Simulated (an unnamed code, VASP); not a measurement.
**Two plane-wave programs on Ta12F**

The input INCAR:

```
PREC = Accurate ; ENCUT = 520
EDIFF = 1E-6 ; ISMEAR = 0
SIGMA = 0.1 ; LREAL = False
LASPH = True ; NELM = 200
ALGO = Normal ; ISIF = 2
LWAVE = False ; LCHARG = False
ISPIN = 2 ; MAGMOM = 0 0 0 0 0 0 0 0 0 0 0 0 1
LORBIT = 11 ; LMAXMIX = 4
LDIPOL = True ; IDIPOL = 3
DIPOL = 0.5 0.5 0.306 ; GGA = CA
NBANDS = 86 ; GGA_COMPAT = False
NELMDL = -8 ; KPAR = 4
```

The input KPOINTS:

```
Automatic mesh
0
Gamma
  5 5 1
```

The input POSCAR:

```
Ta12F
1.0
    5.6341016702      0.0000000000      0.0000000000
   -1.8780338901      5.3118819959      0.0000000000
    0.0000000000      0.0000000000     21.4444204585
Ta F
12 1
Direct
    0.2500000000      0.2500000000      0.1865287060
    0.2500000000      0.7500000000      0.1865287060
    0.7500000000      0.2500000000      0.1865287060
    0.7500000000      0.7500000000      0.1865287060
    0.0000000000      0.0000000000      0.2901575821
    0.0000000000      0.5000000000      0.2901575821
    0.5000000000      0.0000000000      0.2901575821
    0.5000000000      0.5000000000      0.2901575821
    0.2500000000      0.2500000000      0.3937817054
    0.2500000000      0.7500000000      0.3937817054
    0.7500000000      0.2500000000      0.3937817054
    0.7500000000      0.7500000000      0.3937817054
    0.5000000000      0.5000000000      0.4921755978
```

Input for the unnamed code:

```yaml
crystal:
  lattice:
    - [5.6341016702, 0.0, 0.0]
    - [-1.8780338901, 5.3118819959, 0.0]
    - [0.0, 0.0, 21.4444204585]
  atoms:
    - { symbol: Ta, position: [0.25, 0.25, 0.186528706] }
    - { symbol: Ta, position: [0.25, 0.75, 0.186528706] }
    - { symbol: Ta, position: [0.75, 0.25, 0.186528706] }
    - { symbol: Ta, position: [0.75, 0.75, 0.186528706] }
    - { symbol: Ta, position: [0.0, 0.0, 0.2901575821] }
    - { symbol: Ta, position: [0.0, 0.5, 0.2901575821] }
    - { symbol: Ta, position: [0.5, 0.0, 0.2901575821] }
    - { symbol: Ta, position: [0.5, 0.5, 0.2901575821] }
    - { symbol: Ta, position: [0.25, 0.25, 0.3937817054] }
    - { symbol: Ta, position: [0.25, 0.75, 0.3937817054] }
    - { symbol: Ta, position: [0.75, 0.25, 0.3937817054] }
    - { symbol: Ta, position: [0.75, 0.75, 0.3937817054] }
    - { symbol: F, position: [0.5, 0.5, 0.4921755978], spin: 1.0 }
basis:
  ecutwfc: 420
kpoints:
  mp_grid: { grid: [5, 5, 1] }
hamiltonian:
  xc: lda
  pseudopotentials: { kind: paw, paw: { folder: soft_1 } }
scf:
  occupations: { method: gaussian, width: 0.1 }
output:
  forces: true
  eigenvalues: true
  populations: true
magnetization:
  spin_polarized: true
efield:
  axis: 3
  dipole_correction: true
  ramp_width: 0.04
```

Alike in both runs: task single point; functional LDA; k mesh 5 × 5 × 1; occupations gaussian, width 0.1 eV; collinear spin.

```csv
,VASP,unnamed code
version,VASP 6.6.1,unnamed code
potentials or method,"VASP PAW LDA potentials, release 64 (Ta_pv, F)","scalar-relativistic, plane waves, PAW"
plane-wave cutoff (eV),520,420
valence electrons in the cell,139,163
```

```tsv
	VASP	unnamed code	unnamed code less VASP
gap on the k mesh at the Fermi level (eV)	none	none	-
rms of the force components (eV/Å)	0.604	0.601	-0.0025
net moment per atom (μB)	0.00	0.00	0.000
```

The unnamed code warns that its potentials were made for another functional, while VASP's fit it. LDA's correlation is that of Perdew and Zunger in VASP and of Perdew and Wang (1992) in the unnamed code. Atom by atom the forces differ by 0.020 eV/Å (rms over components). A gap of «none» marks a metal or a gap that the smearing closes. VASP's potentials hold 139 valence electrons a cell and the unnamed code's 163, so a difference there can come from the potentials and not from the codes. The unnamed code's warnings: seeded moment not kept.

Spin-orbit coupling is off throughout.

Cost of the runs:

|  | unnamed code | VASP |
| --- | --- | --- |
| wall time | 78 s | not given |
| run on | 2 threads | 4 cores (one MPI rank each) |
| processor | Intel Xeon Platinum 8259CL (Skylake/Cascade Lake) | Intel Xeon Platinum 8488C (Sapphire Rapids) |
| launch command | `dft run input.yaml --threads 2 --pin off --max-ram 6144MiB --backend cpu --events-out ev --progress --plain --runs-dir out` | `mpirun -np 4 vasp_std > vasp.out` |

Each time is that of a single run on a host shared with other jobs, which can slow it. A run may also have computed things that aren't shown. The unnamed code was a development build. These times show the scale of the cost.
